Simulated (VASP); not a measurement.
Set up this calculation in VASP 6.6.1, as the native input.

| Property | Result |
| --- | --- |
| Task | single point |
| Functional | LDA |
| Potentials or basis | VASP PAW LDA potentials, release 64 (Ge_d) |
| Cutoff | 500 eV |
| k mesh | 14 × 14 × 14 |
| Occupations | gaussian, width 0.1 eV |
| Spin | no spin polarisation |
| Dipole correction | no |
| Further INCAR settings | ALGO = Normal; EDIFF = 1e-06; NBANDS = 21 |

The structure of Ge lies in POSCAR:

```
Ge
1.0
    0.0000000000      2.8107739346      2.8107739346
    2.8107739346      0.0000000000      2.8107739346
    2.8107739346      2.8107739346      0.0000000000
Ge
2
Direct
    0.0000000000      0.0000000000      0.0000000000
    0.2500000000      0.2500000000      0.2500000000
```

The input as run:

INCAR

```
SYSTEM = Ge
PREC = Accurate
ENCUT = 500
EDIFF = 1E-6
ISMEAR = 0
SIGMA = 0.1
LREAL = .False.
LASPH = .True.
NELM = 120
ALGO = Normal
ISIF = 2
LWAVE = .False.
LCHARG = .False.
NBANDS = 21
GGA_COMPAT = .False.
```

KPOINTS

```
regular mesh
0
Gamma
  14 14 14
  0 0 0
```

Potentials or basis: VASP PAW LDA potentials, release 64 (Ge_d).

Run with:

```console
$ cat potpaw_LDA.64/Ge_d/POTCAR > POTCAR
$ mpirun -np 1 vasp_std > vasp.out
```

Results of the run:

```json
{
  "Pressure": "0.2 GPa",
  "Band gap on the k mesh": "0.03 eV"
}
```

Caveat: the smearing spreads over this small gap.

Run time: 66 s on 1 thread of Intel(R) Xeon(R) Processor (Emerald Rapids), with other jobs on the host, peak memory 0.19 GiB.
